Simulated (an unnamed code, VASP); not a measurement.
One calculation of WS2, two programs

```
W S
1.0
     1.57900    1.01420    6.16333
    -1.57900    1.01420    6.16333
     0.00000   -2.02839    6.16333
W S
1 2
Direct
  0.00000 0.00000 0.00000
  0.75030 0.75030 0.75030
  0.58100 0.58100 0.58100
```

Change from the starting cell: strain +0.1125 x Voigt [0, 1, 0, 0, 0, 0], atoms carried along.

Alike in both runs: task single point; functional PBEsol; k mesh 12 × 12 × 12; occupations gaussian, width 0.05 eV; no spin polarisation.

|  | VASP | unnamed code |
| --- | --- | --- |
| version | VASP 6.6.1 | unnamed code |
| potentials or method | VASP PAW PBE potentials, release 64 (W_sv, S) | scalar-relativistic, plane waves, PAW |
| plane-wave cutoff (eV) | 520 | 650 |
| valence electrons in the cell | 26 | 26 |

The unnamed code gave:

| Item | Value |
| --- | --- |
| gap on the k mesh at the Fermi level (eV) | 0.65 |
| least direct gap on the mesh (eV) | 1.31 |
| pressure (GPa) | -13.4 |
| traceless stress, the component that is largest in VASP (GPa) | -9.61 |
| rms of the force components (eV/Å) | 0.552 |

**Question.** Estimate VASP's values.

**Answer.** gap on the k mesh at the Fermi level (eV): 0.66; least direct gap on the mesh (eV): 1.32; pressure (GPa): -13.3; traceless stress, the component that is largest in VASP (GPa): -9.64; rms of the force components (eV/Å): 0.546.

VASP's potentials were made for PBE, not for PBEsol. Atom by atom the forces differ by 0.007 eV/Å (rms over components). The functional is the same, so the differences come from potentials, cutoffs and numerics.

Neither program's run includes spin-orbit coupling.

How long it took:

- unnamed code: 98 s of wall time on 1 thread of an Arm Neoverse V1, started by `dft run input.yaml --threads 1 --pin off --max-ram 2560MiB --backend cpu --events-out ev --progress --plain --runs-dir out`.

Each run was timed once on a shared host, so it is rough. A run may also have computed things that aren't shown. The unnamed code was a development build. These times show the scale of the cost.
